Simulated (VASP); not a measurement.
Here is a VASP 6.6.1 calculation.

File INCAR:

```
PREC = Accurate ; ENCUT = 520
EDIFF = 1E-6 ; ISMEAR = -1
SIGMA = 0.01 ; LREAL = Auto
LASPH = True ; NELM = 60
ALGO = Normal ; ISIF = 2
LWAVE = False ; LCHARG = False
GGA = PE ; NBANDS = 166
NELECT = 288.0 ; LUSENCCL = False
```

KPOINTS

```
Automatic mesh
0
Gamma
  3 3 2
```

Contents of POSCAR:

```
Zn15AgS16
1.0
    7.6453999999      0.0000000000      0.0000000000
   -3.8227000000      6.6211106220      0.0000000000
    0.0000000000      0.0000000000     12.5200000000
Zn Ag S
15 1 16
Direct
   -0.0012353147     -0.0024706294      0.0008954965
   -0.0012353147      0.5012353147      0.0008954965
    0.5000000000      0.0000000000      0.0022395718
    0.5024706294      0.5012353147      0.0008954965
   -0.0008321767     -0.0016643535      0.5011003039
   -0.0008321767      0.5008321767      0.5011003039
    0.5000000000      0.0000000000      0.4960643164
    0.5016643535      0.5008321767      0.5011003039
    0.1607634137      0.8303817069      0.2455155723
    0.6696182931      0.3392365863      0.2455155723
    0.6696182931      0.8303817069      0.2455155723
    0.3336843538      0.1663156462      0.7502493064
    0.3336843538      0.6673687076      0.7502493064
    0.8326312924      0.1663156462      0.7502493064
    0.8333333333      0.6666666667      0.7512745007
    0.1666666667      0.3333333333      0.2597558196
   -0.0049262385     -0.0098524771      0.1829599729
   -0.0049262385      0.5049262385      0.1829599729
    0.5000000000      0.0000000000      0.1883280768
    0.5098524771      0.5049262385      0.1829599729
   -0.0010253309     -0.0020506617      0.6890261933
   -0.0010253309      0.5010253309      0.6890261933
    0.5000000000      0.0000000000      0.6848240417
    0.5020506617      0.5010253309      0.6890261933
    0.1666666667      0.3333333333      0.4550185230
    0.1652405161      0.8326202581      0.4359869019
    0.6673797419      0.3347594839      0.4359869019
    0.6673797419      0.8326202581      0.4359869019
    0.3335565757      0.1664434243      0.9368237356
    0.3335565757      0.6671131514      0.9368237356
    0.8328868486      0.1664434243      0.9368237356
    0.8333333333      0.6666666667      0.9348227016
```

Potentials or basis: VASP PAW PBE potentials, release 64 (Zn, Ag, S).

The run is started by

```console
$ cat potpaw_PBE.64/Zn/POTCAR potpaw_PBE.64/Ag/POTCAR potpaw_PBE.64/S/POTCAR > POTCAR
$ mpirun -np 1 vasp_std > vasp.out
```

**Question.** What does it give for the largest force?

**Answer.** 0.024 eV/Å.

Forces in eV/Å, atoms in the order of the input:
```
Zn   0.000  0.002  0.000
Zn   0.002 -0.001  0.000
Zn   0.000  0.000  0.000
Zn  -0.002 -0.001  0.000
Zn   0.000 -0.001  0.003
Zn  -0.001  0.001  0.003
Zn   0.000  0.000  0.007
Zn   0.001  0.001  0.003
Zn   0.000  0.000 -0.001
Zn   0.000  0.000 -0.001
Zn   0.000  0.000 -0.001
Zn  -0.001  0.001  0.000
Zn   0.000 -0.001  0.000
Zn   0.001  0.001  0.000
Zn   0.000  0.000  0.006
Ag   0.000  0.000 -0.001
S    0.000  0.023  0.006
S    0.020 -0.012  0.006
S    0.000  0.000  0.015
S   -0.020 -0.012  0.006
S    0.000  0.005 -0.003
S    0.004 -0.002 -0.003
S    0.000  0.000 -0.003
S   -0.004 -0.002 -0.003
S    0.000  0.000 -0.021
S    0.002  0.001 -0.009
S    0.000 -0.002 -0.009
S   -0.002  0.001 -0.009
S    0.001 -0.001  0.005
S    0.000  0.001  0.005
S   -0.001 -0.001  0.005
S    0.000  0.000 -0.006
```

Caveat: the cell carries a net charge on a neutralising background, which shifts energy and pressure.

Timing: the PBE single point behind this (32 atoms in its input) took 2.9 min of wall time on one NVIDIA H100 GPU, with one MPI rank of AMD EPYC 7R13 (Zen 3). The host and GPU were shared, so the time is rough.
